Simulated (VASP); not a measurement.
# Sr (P6_3/mmc) in VASP: a series of runs

The runs below take Sr through single point, with PBEsol.

Program: VASP 6.6.1. These are calculated values, not measurements. Logs are shortened: lines on timing, memory, paths and dates and some standing lists are left out, and cuts for length are marked.

### 1 The cell of the first run

Symmetry: P6_3/mmc, No. 194, hexagonal system. The conventional cell has a = 4.138 Å, b = 4.138 Å, c = 6.768 Å, α = 90.00°, β = 90.00°, γ = 120.00°. Within 5.4 Å of Sr (site symmetry -6m2) lie 12 Sr at 4.14 Å.

This isn't the form of Sr at room conditions, which is fcc.

### 2 Single point, PBEsol (strain -0.040 along x and y, -0.040 along z)

The input, INCAR:

```
PREC = Accurate
ENCUT = 520
EDIFF = 1E-6
ISMEAR = 0
SIGMA = 0.15
LREAL = False
LASPH = True
NELM = 100
ALGO = Fast
ISIF = 2
LWAVE = False
LCHARG = False
GGA = PS
NBANDS = 17
```

The input, KPOINTS:

```
Automatic mesh
0
Gamma
  12 12 8
```

The input, POSCAR:

```
Sr
1.0
    4.1376002118      0.0000000000      0.0000000000
   -2.0688001059      3.5832668942      0.0000000000
    0.0000000000      0.0000000000      6.7680000000
Sr
2
Direct
    0.3333333333      0.6666666667      0.2500000000
    0.6666666667      0.3333333333      0.7500000000
```

Potentials or basis: VASP PAW PBE potentials, release 64 (Sr_sv).

Run with:

```console
cat potpaw_PBE.64/Sr_sv/POTCAR > POTCAR
mpirun -np 1 vasp_std > vasp.out
```

OUTCAR:

```text
PREC = Accurate
   ENCUT = 520
   EDIFF = 1E-6
   ISMEAR = 0
   LREAL = False
   LASPH = True
   NELM = 100
   ISIF = 2
   GGA = PS

 ion  position               nearest neighbor table
   1  0.333  0.667  0.250-   2 4.14   2 4.14   2 4.14   2 4.14   2 4.14   2 4.14
   2  0.667  0.333  0.750-   1 4.14   1 4.14   1 4.14   1 4.14   1 4.14   1 4.14

  LATTYP: Found a hexagonal cell.
 ALAT       =     4.1376002118
 C/A-ratio  =     1.6357307747

  Lattice vectors:

 A1 = (   4.1376002118,   0.0000000000,   0.0000000000)
 A2 = (  -2.0688001059,   3.5832668942,   0.0000000000)
 A3 = (   0.0000000000,   0.0000000000,   6.7680000000)

Analysis of symmetry for initial positions (statically):
=====================================================================
 Subroutine PRICEL returns:
 Original cell was already a primitive cell.

 Routine SETGRP: Setting up the symmetry group for a
 hexagonal supercell.

 Subroutine GETGRP returns: Found 24 space group operations
 (whereof 12 operations were pure point group operations)
 out of a pool of 24 trial point group operations.

The static configuration has the point symmetry D_3d.
 The point group associated with its full space group is D_6h.

Analysis of symmetry for dynamics (positions and initial velocities):
=====================================================================
 Subroutine PRICEL returns:
 Original cell was already a primitive cell.

 Routine SETGRP: Setting up the symmetry group for a
 hexagonal supercell.

 Subroutine GETGRP returns: Found 24 space group operations
 (whereof 12 operations were pure point group operations)
 out of a pool of 24 trial point group operations.

The dynamic configuration has the point symmetry D_3d.
 The point group associated with its full space group is D_6h.

 Subroutine INISYM returns: Found 24 space group operations
 (whereof 12 operations are pure point group operations),
 and found     1 'primitive' translations

----------------------------------------------------------------------------------------

                                     Primitive cell

  volume of cell :     100.3432

  direct lattice vectors                    reciprocal lattice vectors
     4.137600212  0.000000000  0.000000000     0.241685989  0.139537471  0.000000000
    -2.068800106  3.583266894  0.000000000     0.000000000  0.279074942  0.000000000
     0.000000000  0.000000000  6.768000000     0.000000000  0.000000000  0.147754137

[... 82 lines left out ...]
   NELM   =    100;   NELMIN=  2; NELMDL= -5     # of ELM steps
   EDIFF  = 0.1E-05   stopping-criterion for ELM
   LREAL  =      F    real-space projection
   EDIFFG = 0.1E-04   stopping-criterion for IOM
   NSW    =      0    number of steps for IOM
   IBRION =     -1    ionic relax: 0-MD 1-quasi-New 2-CG
   NFREE  =      0    steps in history (QN), initial steepest desc. (CG)
   ISIF   =      2    stress and relaxation
   ISYM   =      2    0-nonsym 1-usesym 2-fastsym
   POTIM  = 0.5000    time-step for ionic-motion
   TEBEG  =    0.0;   TEEND  =   0.0 temperature during run
   PSTRESS=    0.0 pullay stress
   NELECT =      20.0000    total number of electrons
   NUPDOWN=      -1.0000    fix difference up-down
   EMIN   =  10.00;   EMAX   =-10.00  energy-range for DOS
   EFERMI =   0.00;   METHOD = LEGACY
   ISMEAR =     0;   SIGMA  =   0.15  broadening in eV -4-tet -1-fermi 0-gaus
   EFERMI_NEDOS =   21; number of points for ismear=-14 and -15
   IALGO  =     68    algorithm
   IMIX   =      4    mixing-type and parameters
     AMIX     =   0.40;   BMIX     =  1.00
     AMIX_MAG =   1.60;   BMIX_MAG =  1.00
  volume/ion in A,a.u.               =      50.17       338.57
  Fermi-wavevector in a.u.,A,eV,Ry     =   0.956288  1.807123 12.442354  0.914487
  Thomas-Fermi vector in A             =   2.085203
   LORBIT       =      0    0 simple, 1 ext, 2 COOP (PROOUT), +10 PAW based schemes
   GGA     = PS    functional components
   LHFCALC =     F    Hartree Fock is set to
   AEXX    =    0.0000 exact exchange contribution
   IVDW    =     0    specifies the selected vdW correction
   LEPSILON=     F    determine dielectric tensor
   LRPA    =     F    only Hartree local field effects (RPA)
 non-spin polarized calculation
 RMM-DIIS sequential band-by-band and
 Gauss-broadening in eV      SIGMA  =   0.15
  energy-cutoff  :      520.00
  volume of cell :      100.34
 maximum number of plane-waves:      2749
 NGX is ok and might be reduce to    32

 number of electron      20.0000000 magnetization

 Free energy of the ion-electron system (eV)
  ---------------------------------------------------
  ext. energy  EPLUGINS =         0.00000000
  ---------------------------------------------------
  free energy    TOTEN  =        -3.67630864 eV

  energy without entropy =       -3.64843817  energy(sigma->0) =       -3.66237341

 E-fermi :   1.8248     XC(G=0):  -7.7216

 val. band max:        1.8116650893   @ k =   0.4167  -0.0000   0.0000
 cond. band min:       1.8270078898   @ k =   0.3333   0.0000   0.0000
 fundamental gap:      0.0153428005
 Fermi energy:         1.8248160941

 k-point     1 :       0.0000    0.0000    0.0000
  band No.  band energies     occupation
      1     -34.5369      2.00000
      2     -34.5152      2.00000
      3     -16.6910      2.00000
      4     -16.4563      2.00000
      5     -16.4563      2.00000
      6     -16.4196      2.00000
[... 457 lines left out ...]
      4     -16.5924      2.00000
      5     -16.5768      2.00000
      6     -16.5016      2.00000
[... 9 lines left out ...]
     16       5.5735      0.00000
     17       5.7055      0.00000

 [... further k-points ...]

------------------------ aborting loop because EDIFF is reached ----------------------------------------

  FORCE on cell =-STRESS in cart. coord.  units (eV):
  Direction    XX          YY          ZZ          XY          YZ          ZX
  --------------------------------------------------------------------------------------
  -------------------------------------------------------------------------------------
  Total        0.3297391      0.3297391      0.3913676      0.0000000      0.0000000      0.0000000
  in kB        5.2649346      5.2649346      6.2489555      0.0000000      0.0000000      0.0000000
  external PRESSURE =       5.5929416 kB  Pullay stress =       0.0000000 kB

 VOLUME and BASIS-vectors are now :
 -----------------------------------------------------------------------------
  energy-cutoff  :      520.00
  volume of cell :      100.34
      direct lattice vectors                 reciprocal lattice vectors
     4.137600212  0.000000000  0.000000000     0.241685989  0.139537471  0.000000000
    -2.068800106  3.583266894  0.000000000     0.000000000  0.279074942  0.000000000
     0.000000000  0.000000000  6.768000000     0.000000000  0.000000000  0.147754137

 POSITION                                       TOTAL-FORCE (eV/Angst)
 -----------------------------------------------------------------------------------
     -0.00000      2.38884      1.69200         0.000000      0.000000     -0.000000
      2.06880      1.19442      5.07600         0.000000     -0.000000      0.000000
 -----------------------------------------------------------------------------------
    total drift:                               -0.000000      0.000000     -0.000000

  FREE ENERGIE OF THE ION-ELECTRON SYSTEM (eV)
  ---------------------------------------------------
  free  energy   TOTEN  =        -3.6763086364 eV

  energy  without entropy=       -3.6484381744  energy(sigma->0) =       -3.66237341
```

OSZICAR:

```text
N       E                     dE             d eps       ncg     rms          rms(c)
DAV:   1     0.102487822468E+03    0.10249E+03   -0.94315E+03  3230   0.100E+03
DAV:   2     0.452625703605E+01   -0.97962E+02   -0.96362E+02  4116   0.225E+02
DAV:   3    -0.351260661288E+01   -0.80389E+01   -0.80139E+01  5971   0.462E+01
DAV:   4    -0.368466167655E+01   -0.17206E+00   -0.17186E+00  4196   0.615E+00
DAV:   5    -0.368915605740E+01   -0.44944E-02   -0.44938E-02  5385   0.738E-01    0.176E+01
RMM:   6    -0.368075820104E+01    0.83979E-02   -0.10430E-02  3473   0.111E+00    0.100E+01
RMM:   7    -0.367555137382E+01    0.52068E-02   -0.22254E-02  3795   0.162E+00    0.344E-01
RMM:   8    -0.367609398288E+01   -0.54261E-03   -0.80150E-03  4411   0.448E-01    0.117E-01
RMM:   9    -0.367625018820E+01   -0.15621E-03   -0.13986E-03  5246   0.138E-01    0.122E-01
RMM:  10    -0.367629581222E+01   -0.45624E-04   -0.45564E-04  5036   0.800E-02    0.174E-01
RMM:  11    -0.367630933416E+01   -0.13522E-04   -0.60231E-05  4721   0.482E-02    0.305E-02
RMM:  12    -0.367630802193E+01    0.13122E-05   -0.41075E-05  4946   0.232E-02    0.166E-02
RMM:  13    -0.367630863637E+01   -0.61444E-06   -0.73605E-06  3967   0.916E-03
   1 F= -.36763086E+01 E0= -.36623734E+01  d E =-.278705E-01
```

stdout:

```text
POSCAR found type information on POSCAR Sr
 POSCAR found :  1 types and       2 ions
 scaLAPACK will be used
 -----------------------------------------------------------------------------
|                                                                             |
|                                                                             |
|     You enforced a specific xc type in the INCAR file but a different       |
|     I HOPE YOU KNOW WHAT YOU ARE DOING!                                     |
|                                                                             |
 -----------------------------------------------------------------------------

 LDA part: xc-table for (Slater+PW92), standard interpolation
 POSCAR, INCAR and KPOINTS ok, starting setup
 FFT: planning ... GRIDC
 FFT: planning ... GRID_SOFT
 FFT: planning ... GRID
 WAVECAR not read
 entering main loop
WARNING in EDDRMM: call to ZHEGV failed, returncode =   6  3      9
WARNING in EDDRMM: call to ZHEGV failed, returncode =   8  4     12
```

It took 4.7 min on 1 thread of Intel Xeon 8259CL, shared host; peak memory 0.31 GiB.

What came out:

| Item | Value |
| --- | --- |
| Free energy | -3.6763 eV |
| Pressure | 0.6 GPa |
| Band gap on the k mesh | zero (bands 10 and 11 overlap by 0.20 eV) |

Stress tensor (GPa, compression positive):
```
0.53 0.00 0.00
0.00 0.53 0.00
0.00 0.00 0.62
```

Levels at points of the mesh, in eV from the Fermi level:
| k point | band 8 | band 9 | band 10 | band 11 | band 12 | band 13 |
| --- | --- | --- | --- | --- | --- | --- |
| (0.00, 0.00, 0.00) | -18.24 | -3.81 | -1.21 | 0.19 | 2.38 | 2.38 |
| (0.50, 0.00, 0.00) | -18.28 | -1.15 | -0.52 | -0.01 | 0.21 | 1.40 |
| (0.00, 0.00, 0.50) | -18.26 | -2.79 | -2.79 | 1.30 | 1.30 | 2.37 |
| (0.50, 0.00, 0.50) | -18.31 | -0.89 | -0.89 | 0.34 | 0.34 | 1.36 |

Caveat: the cell differs from its parent crystal (strain -0.040 along x and y, -0.040 along z); the PAW data sets were made with another functional, which shifts forces and pressure a little.

### 3 Single point, PBEsol (strain -0.080 along x and y, +0.080 along z)

The input, INCAR:

```
ALGO = Fast ; EDIFF = 1E-6
ENCUT = 520 ; GGA = PS
ISIF = 2 ; ISMEAR = 0
LASPH = T ; LCHARG = T
LELF = T ; LREAL = F
LVHAR = T ; LWAVE = F
NBANDS = 17 ; NELM = 80
PREC = Accurate ; SIGMA = 0.15
```

The input, KPOINTS:

```
k-points
0
Gamma
  12 12 8
```

The input, POSCAR:

```
Sr
1.0
    3.9652002030      0.0000000000      0.0000000000
   -1.9826001015      3.4339641069      0.0000000000
    0.0000000000      0.0000000000      7.6140000000
Sr
2
Direct
    0.3333333333      0.6666666667      0.2500000000
    0.6666666667      0.3333333333      0.7500000000
```

Potentials or basis: VASP PAW PBE potentials, release 64 (Sr_sv).

Run with:

```console
cat potpaw_PBE.64/Sr_sv/POTCAR > POTCAR
mpirun -np 1 vasp_std > vasp.out
```

Wall time 5.5 min (1 thread of Intel Xeon 8259CL, shared host); peak memory 0.32 GiB.

The run converged. Its results:

| Item | Value |
| --- | --- |
| Free energy | -3.5411 eV |
| Pressure | 0.4 GPa |
| Band gap on the k mesh | zero (bands 10 and 11 overlap by 0.72 eV) |

Stress tensor (GPa, compression positive):
```
 1.92  0.00  0.00
 0.00  1.92  0.00
 0.00  0.00 -2.58
```

Levels at points of the mesh, in eV from the Fermi level:
```
           k point  band 7  band 8  band 9  band 10  band 11  band 12  band 13  band 14
(0.00, 0.00, 0.00)  -18.25  -18.25   -3.67    -1.62    -0.32     1.56     2.58     2.58
(0.50, 0.00, 0.00)  -18.32  -18.30   -0.86    -0.39     0.01     0.49     1.15     1.62
(0.00, 0.00, 0.50)  -18.25  -18.25   -2.91    -2.91     0.78     0.78     2.64     2.64
(0.50, 0.00, 0.50)  -18.32  -18.32   -0.73    -0.73     0.43     0.43     1.27     1.27
```

Caveat: the cell differs from its parent crystal (strain -0.080 along x and y, +0.080 along z); the PAW data sets were made with another functional, which shifts forces and pressure a little.

### 4 Single point, PBEsol (strain +0.000 along x and y, -0.080 along z)

The input, INCAR:

```
SYSTEM = Sr
ALGO = Fast ; EDIFF = 1E-6
ENCUT = 520 ; GGA = PS
ISIF = 2 ; ISMEAR = 0
LASPH = .True. ; LCHARG = .False.
LREAL = .False. ; LWAVE = .False.
NBANDS = 17 ; NELM = 100
PREC = Accurate ; SIGMA = 0.15
```

The input, KPOINTS:

```
k-points
0
Gamma
  12 12 8
  0 0 0
```

The input, POSCAR:

```
Sr
1.0
    4.3100002207      0.0000000000      0.0000000000
   -2.1550001104      3.7325696814      0.0000000000
    0.0000000000      0.0000000000      6.4860000000
Sr
2
Direct
    0.3333333333      0.6666666667      0.2500000000
    0.6666666667      0.3333333333      0.7500000000
```

Run with:

```console
cat potpaw_PBE.64/Sr_sv/POTCAR > POTCAR
mpirun -np 1 vasp_std > vasp.out
```

It took 3.8 min on 1 thread of Intel Xeon 8259CL, shared host; peak memory 0.31 GiB.

Results (log left out):

```
Free energy            : -3.6480 eV
Pressure               : 0.2 GPa
Band gap on the k mesh : zero (bands 10 and 11 overlap by 0.33 eV)
```

Stress tensor (GPa, compression positive):
```
-0.47  0.00  0.00
 0.00 -0.47  0.00
 0.00  0.00  1.39
```

Levels at points of the mesh, in eV from the Fermi level:
| k point | band 7 | band 8 | band 9 | band 10 | band 11 | band 12 | band 13 | band 14 |
| --- | --- | --- | --- | --- | --- | --- | --- | --- |
| (0.00, 0.00, 0.00) | -18.34 | -18.33 | -3.76 | -0.98 | 0.49 | 2.21 | 2.21 | 2.75 |
| (0.50, 0.00, 0.00) | -18.41 | -18.36 | -1.27 | -0.62 | 0.10 | 0.12 | 1.55 | 1.94 |
| (0.00, 0.00, 0.50) | -18.37 | -18.37 | -2.65 | -2.65 | 1.56 | 1.56 | 2.12 | 2.12 |
| (0.50, 0.00, 0.50) | -18.39 | -18.39 | -0.88 | -0.88 | 0.26 | 0.26 | 1.45 | 1.45 |

Caveat: the cell differs from its parent crystal (strain +0.000 along x and y, -0.080 along z); the PAW data sets were made with another functional, which shifts forces and pressure a little.

### 5 Single point, PBEsol (strain -0.040 along x and y, +0.000 along z)

The input, INCAR:

```
PREC     = Accurate       # precision mode
ENCUT    = 520            # plane-wave cutoff, eV
EDIFF    = 1E-6           # SCF threshold, eV
ISMEAR   = 0              # smearing method
SIGMA    = 0.15           # smearing width, eV
LREAL    = F              # projectors in reciprocal space
LASPH    = T              # aspherical terms in the spheres
NELM     = 80             # most SCF steps
ALGO     = Fast           # electronic algorithm
ISIF     = 2              # what is computed and relaxed
LWAVE    = F              # write WAVECAR
LCHARG   = F              # write CHGCAR
GGA      = PS             # functional
NBANDS   = 17             # bands
```

The input, KPOINTS:

```
regular mesh
0
Gamma
  12 12 8
```

The input, POSCAR:

```
Sr
1.0
    4.1376002118      0.0000000000      0.0000000000
   -2.0688001059      3.5832668942      0.0000000000
    0.0000000000      0.0000000000      7.0500000000
Sr
2
Direct
    0.3333333333      0.6666666667      0.2500000000
    0.6666666667      0.3333333333      0.7500000000
```

Run with:

```console
cat potpaw_PBE.64/Sr_sv/POTCAR > POTCAR
mpirun -np 1 vasp_std > vasp.out
```

Wall time 4.4 min (1 thread of Intel Xeon 8259CL, shared host); peak memory 0.32 GiB.

It converged, with:

```
Free energy            : -3.6767 eV
Pressure               : 0.0 GPa
Band gap on the k mesh : zero (bands 10 and 11 overlap by 0.23 eV)
```

Stress tensor (GPa, compression positive):
```
 0.34  0.00  0.00
 0.00  0.34  0.00
 0.00  0.00 -0.56
```

Levels at points of the mesh, in eV from the Fermi level:
| k point | band 6 | band 7 | band 8 | band 9 | band 10 | band 11 | band 12 | band 13 | band 14 | band 15 |
| --- | --- | --- | --- | --- | --- | --- | --- | --- | --- | --- |
| (0.00, 0.00, 0.00) | -18.33 | -18.32 | -18.32 | -3.73 | -1.30 | -0.02 | 2.13 | 2.40 | 2.40 | 2.77 |
| (0.50, 0.00, 0.00) | -18.41 | -18.37 | -18.36 | -1.07 | -0.49 | 0.01 | 0.28 | 1.28 | 1.84 | 2.39 |
| (0.00, 0.00, 0.50) | -18.34 | -18.34 | -18.34 | -2.81 | -2.81 | 1.15 | 1.15 | 2.42 | 2.42 | 2.42 |
| (0.50, 0.00, 0.50) | -18.39 | -18.38 | -18.38 | -0.83 | -0.83 | 0.32 | 0.32 | 1.30 | 1.30 | 3.20 |

Caveat: the cell differs from its parent crystal (strain -0.040 along x and y, +0.000 along z); the PAW data sets were made with another functional, which shifts forces and pressure a little.

### 6 Single point, PBEsol (strain +0.000 along x and y, -0.040 along z)

The input, INCAR:

```
SYSTEM = Sr
  PREC = Accurate
  ENCUT = 520
  EDIFF = 1E-7
  ISMEAR = 0
  SIGMA = 0.15
  LREAL = .FALSE.
  LASPH = .TRUE.
  NELM = 80
  ALGO = Fast
  ISIF = 2
  LWAVE = .FALSE.
  LCHARG = .FALSE.
  GGA = PS
  NBANDS = 17
```

The input, KPOINTS:

```
Automatic mesh
0
G
  12 12 8
  0 0 0
```

The input, POSCAR:

```
Sr
1.0
    4.3100002207      0.0000000000      0.0000000000
   -2.1550001104      3.7325696814      0.0000000000
    0.0000000000      0.0000000000      6.7680000000
Sr
2
Direct
    0.3333333333      0.6666666667      0.2500000000
    0.6666666667      0.3333333333      0.7500000000
```

Potentials or basis: VASP PAW PBE potentials, release 64 (Sr_sv).

Run with:

```console
cat potpaw_PBE.64/Sr_sv/POTCAR > POTCAR
mpirun -np 1 vasp_std > vasp.out
```

Run time: 4.8 min. Hardware: 1 thread of Intel Xeon 8259CL, shared host; peak memory 0.32 GiB.

The run converged. Its results:

```yaml
Free_energy: -3.6699 eV
Pressure: -0.4 GPa
Band_gap_on_the_k_mesh: zero (bands 10 and 11 overlap by 0.32 eV)
```

Stress tensor (GPa, compression positive):
```
-0.70  0.00  0.00
 0.00 -0.70  0.00
 0.00  0.00  0.17
```

Levels at points of the mesh, in eV from the Fermi level:
| k point | band 7 | band 8 | band 9 | band 10 | band 11 | band 12 | band 13 | band 14 |
| --- | --- | --- | --- | --- | --- | --- | --- | --- |
| (0.00, 0.00, 0.00) | -18.44 | -18.43 | -3.70 | -1.07 | 0.21 | 2.22 | 2.22 | 2.48 |
| (0.50, 0.00, 0.00) | -18.49 | -18.46 | -1.21 | -0.60 | 0.07 | 0.17 | 1.38 | 2.00 |
| (0.00, 0.00, 0.50) | -18.46 | -18.46 | -2.70 | -2.70 | 1.38 | 1.38 | 2.18 | 2.18 |
| (0.50, 0.00, 0.50) | -18.49 | -18.49 | -0.86 | -0.86 | 0.22 | 0.22 | 1.36 | 1.36 |

Caveat: the cell differs from its parent crystal (strain +0.000 along x and y, -0.040 along z); the PAW data sets were made with another functional, which shifts forces and pressure a little.

(Continued in part 2 of 2.)
